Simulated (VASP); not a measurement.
# SiC (Fm-3m) in VASP: further runs

SiC is run at these levels: LDA; tasks: single point, relaxation of cell and atoms.

All numbers are computed with VASP 6.6.1; they aren't measurements. Logs are shortened: lines on timing, memory, paths and dates and some standing lists are left out, and cuts for length are marked.

### Step 1. The cell of the first run

The structure is cubic, space group Fm-3m (No. 225). The conventional cell has a = 3.886 Å, b = 3.886 Å, c = 3.886 Å, α = 90.00°, β = 90.00°, γ = 90.00°. Within 2.6 Å of C (site symmetry m-3m) lie 6 Si at 1.94 Å. Within 2.6 Å of Si (site symmetry m-3m) lie 6 C at 1.94 Å.

### Step 2. Single point, LDA

INCAR reads:

```
ALGO     = Normal         # electronic algorithm
EDIFF    = 1E-6           # SCF threshold, eV
ENCUT    = 600            # plane-wave cutoff, eV
GGA      = CA             # functional
GGA_COMPAT= F            
ISIF     = 2              # what is computed and relaxed
ISMEAR   = 0              # smearing method
LASPH    = T              # aspherical terms in the spheres
LCHARG   = T              # write CHGCAR
LELF     = T              # ELF
LREAL    = F              # projectors in reciprocal space
LVHAR    = T            
LWAVE    = F              # write WAVECAR
NBANDS   = 11             # bands
NELM     = 120            # most SCF steps
PREC     = Accurate       # precision mode
SIGMA    = 0.1            # smearing width, eV
```

KPOINTS reads:

```
k-points
0
Gamma
  16 16 16
```

POSCAR reads:

```
SiC
1.0
    0.0000000000      1.9430589870      1.9430589870
    1.9430589870      0.0000000000      1.9430589870
    1.9430589870      1.9430589870      0.0000000000
C Si
1 1
Direct
    0.0000000000      0.0000000000      0.0000000000
    0.5000000000      0.5000000000      0.5000000000
```

Potentials or basis: VASP PAW LDA potentials, release 64 (C, Si).

Command:

```sh
$ cat potpaw_LDA.64/C/POTCAR potpaw_LDA.64/Si/POTCAR > POTCAR
$ mpirun -np 1 vasp_std > vasp.out
```

OUTCAR:

```text
EDIFF = 1E-6
   ENCUT = 600
   GGA = CA
   ISIF = 2
   ISMEAR = 0
   LASPH = T
   LREAL = F
   NELM = 120
   PREC = Accurate

 ion  position               nearest neighbor table
   1  0.000  0.000  0.000-   2 1.94   2 1.94   2 1.94   2 1.94   2 1.94   2 1.94
   2  0.500  0.500  0.500-   1 1.94   1 1.94   1 1.94   1 1.94   1 1.94   1 1.94

  LATTYP: Found a face centered cubic cell.
 ALAT       =     3.8861179740

  Lattice vectors:

 A1 = (   0.0000000000,   1.9430589870,   1.9430589870)
 A2 = (   1.9430589870,   0.0000000000,   1.9430589870)
 A3 = (   1.9430589870,   1.9430589870,   0.0000000000)

Analysis of symmetry for initial positions (statically):
=====================================================================
 Subroutine PRICEL returns:
 Original cell was already a primitive cell.

 Routine SETGRP: Setting up the symmetry group for a
 face centered cubic supercell.

 Subroutine GETGRP returns: Found 48 space group operations
 (whereof 48 operations were pure point group operations)
 out of a pool of 48 trial point group operations.

The static configuration has the point symmetry O_h .

Analysis of symmetry for dynamics (positions and initial velocities):
=====================================================================
 Subroutine PRICEL returns:
 Original cell was already a primitive cell.

 Routine SETGRP: Setting up the symmetry group for a
 face centered cubic supercell.

 Subroutine GETGRP returns: Found 48 space group operations
 (whereof 48 operations were pure point group operations)
 out of a pool of 48 trial point group operations.

The dynamic configuration has the point symmetry O_h .

 Subroutine INISYM returns: Found 48 space group operations
 (whereof 48 operations are pure point group operations),
 and found     1 'primitive' translations

----------------------------------------------------------------------------------------

                                     Primitive cell

  volume of cell :      14.6720

  direct lattice vectors                    reciprocal lattice vectors
     0.000000000  1.943058987  1.943058987    -0.257326207  0.257326207  0.257326207
     1.943058987  0.000000000  1.943058987     0.257326207 -0.257326207  0.257326207
     1.943058987  1.943058987  0.000000000     0.257326207  0.257326207 -0.257326207

  length of vectors
     2.747900372  2.747900372  2.747900372     0.445702065  0.445702065  0.445702065

  position of ions in fractional coordinates (direct lattice)
     0.000000000  0.000000000  0.000000000
     0.500000000  0.500000000  0.500000000

  ion indices of the primitive-cell ions
   primitive index   ion index
                 1           1
                 2           2

----------------------------------------------------------------------------------------

 KPOINTS: k-points

Automatic generation of k-mesh.
 Grid dimensions read from file:
 generate k-points for:   16   16   16

 Generating k-lattice:

  Cartesian coordinates                     Fractional coordinates (reciprocal lattice)
    -0.016082888  0.016082888  0.016082888     0.062500000  0.000000000  0.000000000
     0.016082888 -0.016082888  0.016082888     0.000000000  0.062500000  0.000000000
     0.016082888  0.016082888 -0.016082888     0.000000000  0.000000000  0.062500000

  Length of vectors
     0.027856379  0.027856379  0.027856379

  Shift w.r.t. Gamma in fractional coordinates (k-lattice)
     0.000000000  0.000000000  0.000000000

 Subroutine IBZKPT returns following result:
 ===========================================

 Found    145 irreducible k-points:

 Following reciprocal coordinates:
            Coordinates               Weight
  0.000000  0.000000  0.000000      1.000000
  0.062500  0.000000  0.000000      8.000000
  0.125000  0.000000  0.000000      8.000000
  0.187500  0.000000  0.000000      8.000000
  0.250000  0.000000  0.000000      8.000000
  0.312500  0.000000  0.000000      8.000000
[... 16 lines left out ...]
 -0.125000  0.062500  0.000000     24.000000
 -0.062500  0.062500  0.000000     12.000000
 [... further k-points ...]
   k-points           NKPTS =    145   k-points in BZ     NKDIM =    145   number of bands    NBANDS=     11
   number of dos      NEDOS =    301   number of ions     NIONS =      2
   total plane-waves  NPLWV =  13824
   dimension x,y,z NGX =    24 NGY =   24 NGZ =   24
   dimension x,y,z NGXF=    48 NGYF=   48 NGZF=   48
   ions per type =               1   1
   NGX,Y,Z   is equivalent  to a cutoff of  14.52, 14.52, 14.52 a.u.
   NGXF,Y,Z  is equivalent  to a cutoff of  29.04, 29.04, 29.04 a.u.
 SYSTEM =  unknown system
   PREC   = accura    normal or accurate (medium, high low for compatibility)
   ISTART =      0    job   : 0-new  1-cont  2-samecut
   ICHARG =      2    charge: 1-file 2-atom 10-const
   ISPIN  =      1    spin polarized calculation?
   LNONCOLLINEAR =      F non collinear calculations
   LSORBIT =      F    spin-orbit coupling
   LASPH  =      T    aspherical Exc in radial PAW
   ENCUT  =  600.0 eV  44.10 Ry    6.64 a.u.   5.49  5.49  5.49*2*pi/ulx,y,z
   NELM   =    120;   NELMIN=  2; NELMDL= -5     # of ELM steps
   EDIFF  = 0.1E-05   stopping-criterion for ELM
   LREAL  =      F    real-space projection
   EDIFFG = 0.1E-04   stopping-criterion for IOM
   NSW    =      0    number of steps for IOM
   IBRION =     -1    ionic relax: 0-MD 1-quasi-New 2-CG
   NFREE  =      0    steps in history (QN), initial steepest desc. (CG)
   ISIF   =      2    stress and relaxation
   ISYM   =      2    0-nonsym 1-usesym 2-fastsym
   POTIM  = 0.5000    time-step for ionic-motion
   TEBEG  =    0.0;   TEEND  =   0.0 temperature during run
   PSTRESS=    0.0 pullay stress
   NELECT =       8.0000    total number of electrons
   NUPDOWN=      -1.0000    fix difference up-down
   EMIN   =  10.00;   EMAX   =-10.00  energy-range for DOS
   EFERMI =   0.00;   METHOD = LEGACY
   ISMEAR =     0;   SIGMA  =   0.10  broadening in eV -4-tet -1-fermi 0-gaus
   EFERMI_NEDOS =   21; number of points for ismear=-14 and -15
   IALGO  =     38    algorithm
   IMIX   =      4    mixing-type and parameters
     AMIX     =   0.40;   BMIX     =  1.00
     AMIX_MAG =   1.60;   BMIX_MAG =  1.00
  volume/ion in A,a.u.               =       7.34        49.51
  Fermi-wavevector in a.u.,A,eV,Ry     =   1.337444  2.527402 24.337498  1.788756
  Thomas-Fermi vector in A             =   2.465992
   LORBIT       =      0    0 simple, 1 ext, 2 COOP (PROOUT), +10 PAW based schemes
   GGA     = CA    functional components
   LHFCALC =     F    Hartree Fock is set to
   AEXX    =    0.0000 exact exchange contribution
   IVDW    =     0    specifies the selected vdW correction
   LEPSILON=     F    determine dielectric tensor
   LRPA    =     F    only Hartree local field effects (RPA)
 non-spin polarized calculation
 Gauss-broadening in eV      SIGMA  =   0.10
  energy-cutoff  :      600.00
  volume of cell :       14.67
 maximum number of plane-waves:       531
 NGX is ok and might be reduce to    24

 number of electron       8.0000000 magnetization

 Free energy of the ion-electron system (eV)
  ---------------------------------------------------
  ext. energy  EPLUGINS =         0.00000000
  ---------------------------------------------------
  free energy    TOTEN  =       -15.17587566 eV

  energy without entropy =      -15.17549683  energy(sigma->0) =      -15.17568624

 E-fermi :  14.4802     XC(G=0): -13.3669

 val. band max:       14.4304762152   @ k =  -0.0625   0.0625   0.0000
 cond. band min:      14.5044434032   @ k =   0.4375   0.4375   0.0000
 fundamental gap:      0.0739671880
 Fermi energy:        14.4801798417

 k-point     1 :       0.0000    0.0000    0.0000
  band No.  band energies     occupation
      1      -5.4348      2.00000
      2      14.4033      1.72334
      3      14.4033      1.72334
      4      14.4033      1.72333
      5      23.3534      0.00000
      6      23.3534      0.00000
      7      23.3534      0.00000
      8      24.3134      0.00000
      9      28.5239      0.00000
     10      28.5239      0.00000
     11      28.5239      0.00000

 k-point     2 :       0.0625    0.0000    0.0000
  band No.  band energies     occupation
      1      -5.3318      2.00000
      2      13.8432      2.00000
      3      14.3245      1.97229
      4      14.3245      1.97228
      5      23.1492      0.00000
      6      23.5520      0.00000
      7      23.5520      0.00000
      8      24.5432      0.00000
      9      26.9486      0.00000
     10      26.9486      0.00000
     11      28.4225      0.00000

 k-point     3 :       0.1250    0.0000    0.0000
  band No.  band energies     occupation
      1      -5.0235      2.00000
      2      12.4162      2.00000
      3      14.1177      2.00000
      4      14.1177      2.00000
      5      22.6511      0.00000
      6      23.8964      0.00000
      7      23.8964      0.00000
      8      25.2406      0.00000
      9      25.7121      0.00000
     10      25.7121      0.00000
     11      28.0786      0.00000

 k-point     4 :       0.1875    0.0000    0.0000
  band No.  band energies     occupation
      1      -4.5117      2.00000
      2      10.5521      2.00000
      3      13.8470      2.00000
      4      13.8470      2.00000
      5      22.1475      0.00000
      6      23.3158      0.00000
      7      23.3158      0.00000
      8      26.0120      0.00000
      9      26.0120      0.00000
     10      26.1408      0.00000
     11      27.6192      0.00000
[... 239 lines left out ...]
 k-point    22 :      -0.1875    0.0625    0.0000
  band No.  band energies     occupation
      1      -4.2061      2.00000
      2       9.9357      2.00000
      3      12.8241      2.00000
      4      14.1475      2.00000
      5      22.2398      0.00000
      6      22.4738      0.00000
      7      23.1126      0.00000
      8      25.4546      0.00000
      9      25.7155      0.00000
     10      28.0907      0.00000
     11      28.3307      0.00000

 k-point    23 :      -0.1250    0.0625    0.0000
  band No.  band energies     occupation
      1      -4.7843      2.00000
      2      11.8291      2.00000
      3      13.1916      2.00000
      4      14.3593      1.91267
      5      22.5759      0.00000
      6      23.5897      0.00000
      7      23.9233      0.00000
      8      24.4884      0.00000
      9      25.1047      0.00000
     10      27.1111      0.00000
     11      28.6152      0.00000

 k-point    24 :      -0.0625    0.0625    0.0000
  band No.  band energies     occupation
      1      -5.1604      2.00000
      2      13.2799      2.00000
      3      13.6959      2.00000
      4      14.4305      1.51789
      5      22.8766      0.00000
      6      23.6527      0.00000
      7      23.8992      0.00000
      8      24.9668      0.00000
      9      25.2754      0.00000
     10      26.8020      0.00000
     11      28.7903      0.00000

 [... further k-points ...]
[... 5 lines left out ...]
  --------------------------------------------------------------------------------------
  -------------------------------------------------------------------------------------
  Total        2.8063229      2.8063229      2.8063229     -0.0000000     -0.0000000      0.0000000
  in kB      306.4504520    306.4504520    306.4504520     -0.0000000     -0.0000000      0.0000000
  external PRESSURE =     306.4504520 kB  Pullay stress =       0.0000000 kB

 VOLUME and BASIS-vectors are now :
 -----------------------------------------------------------------------------
  energy-cutoff  :      600.00
  volume of cell :       14.67
      direct lattice vectors                 reciprocal lattice vectors
     0.000000000  1.943058987  1.943058987    -0.257326207  0.257326207  0.257326207
     1.943058987  0.000000000  1.943058987     0.257326207 -0.257326207  0.257326207
     1.943058987  1.943058987  0.000000000     0.257326207  0.257326207 -0.257326207

 POSITION                                       TOTAL-FORCE (eV/Angst)
 -----------------------------------------------------------------------------------
      0.00000      0.00000      0.00000        -0.000000      0.000000     -0.000000
      1.94306      1.94306      1.94306         0.000000      0.000000      0.000000
 -----------------------------------------------------------------------------------
    total drift:                                0.000000     -0.000000     -0.000000

  FREE ENERGIE OF THE ION-ELECTRON SYSTEM (eV)
  ---------------------------------------------------
  free  energy   TOTEN  =       -15.1758756600 eV

  energy  without entropy=      -15.1754968251  energy(sigma->0) =      -15.17568624
```

It took 14 s on 1 thread of Intel Xeon Platinum 8259CL at 2.50GHz (Skylake/Cascade Lake), shared host; peak memory 0.14 GiB.

Results:

```
Free energy            : -15.1759 eV
Pressure               : 30.6 GPa
Band gap on the k mesh : zero (bands 4 and 5 overlap by 0.11 eV)
```

Levels at points of the mesh, in eV from the Fermi level:
```tsv
k point	band 1	band 2	band 3	band 4	band 5	band 6	band 7	band 8	band 9
(0.00, 0.00, 0.00)	-19.91	-0.08	-0.08	-0.08	8.87	8.87	8.87	9.83	14.04
(0.50, 0.00, 0.00)	-14.19	-12.62	-1.46	-1.46	5.68	5.68	6.72	10.80	15.95
(0.50, 0.50, 0.00)	-12.06	-11.02	-4.88	-4.88	-0.16	1.85	16.40	16.40	16.52
```

Caveat: the cell stands under pressure; semilocal functionals underestimate gaps, and a narrow one can read as zero.

### Step 3. Relaxation of cell and atoms, LDA, target pressure 125 GPa, at which the enthalpy is minimised

This run uses another cell than the first one, of 6.18 Å³/atom.

INCAR reads:

```
PREC = Accurate ; ENCUT = 600
EDIFF = 1E-7 ; ISMEAR = 0
SIGMA = 0.02 ; LREAL = False
LASPH = True ; NELM = 120
ALGO = Normal ; ISIF = 3
LWAVE = False ; LCHARG = False
GGA = CA ; IBRION = 2
NSW = 100 ; EDIFFG = -0.002
PSTRESS = 1250.0 ; GGA_COMPAT = False
NELMIN = 4
```

KPOINTS reads:

```
regular mesh
0
Gamma
  12 12 12
```

POSCAR reads:

```
SiC
1.0
    0.0000000000      1.8353526598      1.8353526598
    1.8353526598      0.0000000000      1.8353526598
    1.8353526598      1.8353526598      0.0000000000
C Si
1 1
Direct
    0.0000000000      0.0000000000      0.0000000000
    0.5000000000      0.5000000000      0.5000000000
```

Potentials or basis: VASP PAW LDA potentials, release 64 (C, Si).

Command:

```sh
$ cat potpaw_LDA.64/C/POTCAR potpaw_LDA.64/Si/POTCAR > POTCAR
$ mpirun -np 1 vasp_std > vasp.out
```

It took 10 s on 1 thread of Intel Xeon Platinum 8259CL at 2.50GHz (Skylake/Cascade Lake), shared host; peak memory 0.13 GiB.

The run converged. Its results:

```
Free energy                                                : -14.1399 eV
Relaxed volume                                             : 6.19 Å³/atom
Relaxed cell                                               : a = 2.596 Å, b = 2.596 Å, c = 2.596 Å, α = 60.00°, β = 60.00°, γ = 60.00°
Space group after relaxing (to 0.1 Å)                      : Fm-3m (No. 225)
Energy change on relaxing (the run minimises the enthalpy) : -4.5 meV/atom
Ionic steps                                                : 3
Pressure after relaxing                                    : 125.0 GPa
Band gap on the k mesh                                     : 1.00 eV (least direct gap 6.55 eV)
```

Step by step:
```tsv
step	energy change (eV)	largest force (eV/Å)	pressure (GPa)	volume (Å³)
1	0.0000	0.0000	125.67	12.36
2	-0.0358	0.0000	122.98	12.41
3	-0.0089	0.0000	125.00	12.38
```

Final structure:
```
C Si
1.0
     0.00000    1.83592    1.83592
     1.83592    0.00000    1.83592
     1.83592    1.83592    0.00000
C Si
1 1
Direct
  0.00000 0.00000 0.00000
  0.50000 0.50000 0.50000
```

Levels at points of the mesh, in eV from the valence-band top:
| k point | band 1 | band 2 | band 3 | band 4 | band 5 | band 6 | band 7 | band 8 |
| --- | --- | --- | --- | --- | --- | --- | --- | --- |
| (0.00, 0.00, 0.00) | -22.07 | 0.00 | 0.00 | 0.00 | 8.96 | 8.96 | 8.96 | 13.60 |
| (0.50, 0.00, 0.00) | -15.61 | -14.11 | -1.96 | -1.96 | 6.71 | 6.71 | 7.97 | 12.89 |
| (0.50, 0.50, 0.00) | -12.95 | -12.70 | -5.56 | -5.56 | 1.00 | 1.32 | 19.13 | 19.37 |

Caveat: the cell is relaxed towards a set pressure, so the run minimises the enthalpy, not the energy.

### Step 4. Single point, LDA

This run uses another cell than the first one, of 8.03 Å³/atom.

INCAR reads:

```
SYSTEM = SiC
PREC     = Accurate       ! precision mode
ENCUT    = 600            ! plane-wave cutoff, eV
EDIFF    = 1E-6           ! SCF threshold, eV
ISMEAR   = 0              ! smearing method
SIGMA    = 0.1            ! smearing width, eV
LREAL    = .FALSE.        ! projectors in reciprocal space
LASPH    = .TRUE.         ! aspherical terms in the spheres
NELM     = 120            ! most SCF steps
ALGO     = Normal         ! electronic algorithm
ISIF     = 2              ! what is computed and relaxed
LWAVE    = .FALSE.        ! write WAVECAR
LCHARG   = .FALSE.        ! write CHGCAR
NBANDS   = 11             ! bands
GGA_COMPAT= .FALSE.
```

KPOINTS reads:

```
Automatic mesh
0
G
  16 16 16
  0 0 0
```

POSCAR reads:

```
SiC
1.0
    0.0000000000      2.0025523663      2.0025523663
    2.0025523663      0.0000000000      2.0025523663
    2.0025523663      2.0025523663      0.0000000000
C Si
1 1
Direct
    0.0000000000      0.0000000000      0.0000000000
    0.5000000000      0.5000000000      0.5000000000
```

Command:

```sh
$ cat potpaw_LDA.64/C/POTCAR potpaw_LDA.64/Si/POTCAR > POTCAR
$ mpirun -np 1 vasp_std > vasp.out
```

Wall time 13 s (1 thread of Intel Xeon Platinum 8259CL at 2.50GHz (Skylake/Cascade Lake), shared host); peak memory 0.14 GiB.

The run converged. Its results:

```yaml
Free_energy: -15.3041 eV
Pressure: 0.6 GPa
Band_gap_on_the_k_mesh: zero (bands 4 and 5 overlap by 0.78 eV)
```

Levels at points of the mesh, in eV from the Fermi level:
```tsv
k point	band 1	band 2	band 3	band 4	band 5	band 6	band 7	band 8
(0.00, 0.00, 0.00)	-18.72	0.01	0.01	0.01	8.18	8.95	8.95	8.95
(0.50, 0.00, 0.00)	-13.37	-11.77	-1.11	-1.11	5.34	5.34	6.21	9.84
(0.50, 0.50, 0.00)	-11.50	-10.07	-4.41	-4.41	-0.72	2.38	15.11	15.11
```

Caveat: semilocal functionals underestimate gaps, and a narrow one can read as zero.

(Part 1 of 2 ends here.)

The gap in the log of VASP goes by the Fermi energy; the results here count the filled bands.